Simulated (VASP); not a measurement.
Write the native input for VASP 6.6.1 that does the following.

* Task: single point
* Functional: PBEsol
* Potentials or basis: VASP PAW PBE potentials, release 64 (Se, Ga_d)
* Cutoff: 400 eV
* k mesh: 7 × 3 × 1
* Occupations: gaussian, width 0.05 eV
* Spin: no spin polarisation
* Dipole correction: yes
* Further INCAR settings: ALGO = Normal; EDIFF = 1e-06; NBANDS = 90; NELMDL = -8

The structure of GaSe lies in POSCAR:

```
GaSe
1.0
    3.7469052481      0.0000000000      0.0000000000
    0.0000000000      8.4500587540      0.0000000000
    0.0000000000      0.0000000000     26.3244041685
Se Ga
8 8
Direct
    0.5000000000     -0.0115920962      0.2803098045
    0.0000000000      0.6052135332      0.3557563740
    0.0000000000      0.2028479084      0.4071156611
    0.5000000000      0.5339591453      0.4771317335
    0.5000000000      0.0731688942      0.5221143377
    0.0000000000      0.4205147440      0.5929736786
    0.0000000000      0.9693181207      0.6442328014
    0.5000000000      0.2946430932      0.7244351153
    0.5000000000      0.7869459579      0.3460691215
    0.5000000000      0.0610743785      0.3694778109
    0.0000000000      0.6984754928      0.4451918148
    0.0000000000      0.9784847869      0.4679503502
    0.5000000000      0.5944224811      0.5682715502
    0.5000000000      0.8764104883      0.5896604561
    0.0000000000      0.4134200933      0.6869713135
    0.0000000000      0.7088637815      0.6812390603
```

These files were run (other wordings do the same):

INCAR

```
SYSTEM = GaSe
  PREC = Accurate
  ENCUT = 400
  EDIFF = 1E-6
  ISMEAR = 0
  SIGMA = 0.05
  LREAL = .FALSE.
  LASPH = .TRUE.
  NELM = 120
  ALGO = Normal
  ISIF = 2
  LWAVE = .FALSE.
  LCHARG = .TRUE.
  LDIPOL = .TRUE.
  IDIPOL = 3
  DIPOL = 0.5 0.5 0.510
  GGA = PS
  LELF = .TRUE.
  LVHAR = .TRUE.
  LVACPOTAV = .TRUE.
  NBANDS = 90
  GGA_COMPAT = .FALSE.
  NELMDL = -8
```

KPOINTS

```
regular mesh
0
G
  7 3 1
  0 0 0
```

Potentials or basis: VASP PAW PBE potentials, release 64 (Se, Ga_d).

Command:

```sh
$ cat potpaw_PBE.64/Se/POTCAR potpaw_PBE.64/Ga_d/POTCAR > POTCAR
$ mpirun -np 1 vasp_std > vasp.out
```

It gave:

- Largest force: 0.026 eV/Å
- Band gap on the k mesh: zero (bands 76 and 77 overlap by 0.21 eV)

Caveat: the PAW data sets were made with another functional, which shifts forces and pressure a little.

Wall time 33 min on 1 thread of Oxide Virtual Turin-like Processor, with other jobs on the host, peak memory 0.66 GiB.
